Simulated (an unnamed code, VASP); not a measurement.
**C: VASP beside the unnamed code**

```
C
1.0
     2.27388   -2.69009    0.00017
     2.27377    2.69000   -0.00002
     0.00027   -0.00021    6.04030
C
12
Direct
  0.24998 0.24999 0.00000
  0.25004 0.25001 0.50000
  0.74997 0.74998 0.00000
  0.75004 0.75000 0.50000
  0.60377 0.39626 0.35290
  0.60375 0.39623 0.85292
  0.10367 0.89624 0.14711
  0.10373 0.89625 0.64711
  0.39619 0.60375 0.14707
  0.39626 0.60377 0.64709
  0.89632 0.10378 0.35290
  0.89628 0.10374 0.85290
```

Change from the starting cell: cell x2, atoms moved at random (sigma 0.05 Å) and cell strained at random (1.5 %), then relaxed without symmetry.

Alike in both runs: functional PBE; k mesh 4 × 4 × 2; occupations gaussian, width 0.1 eV; no spin polarisation.

The unnamed code relaxed the structure, and its values are those at the end. VASP's run is a single point on that final structure, the one shown.

```csv
,VASP,unnamed code
version,VASP 6.6.1,unnamed code
potentials or method,"VASP PAW PBE potentials, release 64 (C)","scalar-relativistic, plane waves, PAW"
plane-wave cutoff (eV),520,420
valence electrons in the cell,48,48
```

VASP gave:

| Quantity | Value |
| --- | --- |
| gap on the k mesh at the Fermi level (eV) | 1.14 |
| least direct gap on the mesh (eV) | 1.14 |
| pressure (GPa) | 0.5 |
| rms of the force components (eV/Å) | 0.016 |

**Question.** What did the unnamed code give for the same quantities?

**Answer.** gap on the k mesh at the Fermi level (eV): 1.15; least direct gap on the mesh (eV): 1.15; pressure (GPa): 0.0; rms of the force components (eV/Å): 0.002.

With one functional, cell and mesh, what is left measures potentials, basis and numerics.

The k mesh is coarse, so the values compare programs but aren't converged.

Time and hardware:

- unnamed code: 42 s of wall time on 1 thread of an Arm Neoverse V1, started by `dft run input.yaml --threads 1 --pin off --max-ram 2560MiB --backend cpu --events-out ev --progress --plain --runs-dir out`.

Each time is that of a single run on a shared host, so it is rough. The unnamed code's time covers its whole relaxation, of 9 steps. The unnamed code was a development build. These times show the scale of the cost.
